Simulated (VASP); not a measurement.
A run of VASP 6.6.1 is set up as follows.

The input INCAR:

```
  PREC = Accurate
  ENCUT = 520
  EDIFF = 1E-6
  ISMEAR = -1
  SIGMA = 0.05
  LREAL = F
  LASPH = T
  NELM = 80
  ALGO = Normal
  ISIF = 2
  LWAVE = F
  LCHARG = F
  GGA = PS
  NBANDS = 22
```

KPOINTS

```
Automatic mesh
0
Gamma
  8 8 3
```

Contents of POSCAR:

```
Na
1.0
    3.3421582809      0.0000000000      0.0000000000
   -1.6710791404      2.8943939747      0.0000000000
    0.0000000000      0.0000000000     10.7010687937
Na
4
Direct
    0.6666666667      0.3333333333      0.7500000000
    0.0000000000      0.0000000000      0.5000000000
    0.3333333333      0.6666666667      0.2500000000
    0.0000000000      0.0000000000      0.0000000000
```

Potentials or basis: VASP PAW PBE potentials, release 64 (Na_pv).

Run with:

```bash
$ cat potpaw_PBE.64/Na_pv/POTCAR > POTCAR
$ mpirun -np 1 vasp_std > vasp.out
```

Q: What does it give for the pressure?

A: 5.0 GPa.

Q: What does it give for the band gap on the k mesh?

A: Zero (bands 14 and 15 overlap by 3.99 eV).

Caveat: the cell stands under pressure; the PAW data sets were made with another functional, which shifts forces and pressure a little.

Time and hardware: the PBEsol single point behind this (4 atoms in its input) took 67 s of wall time on one MPI rank of Intel Xeon 8259CL. The host was shared, so the time is rough.
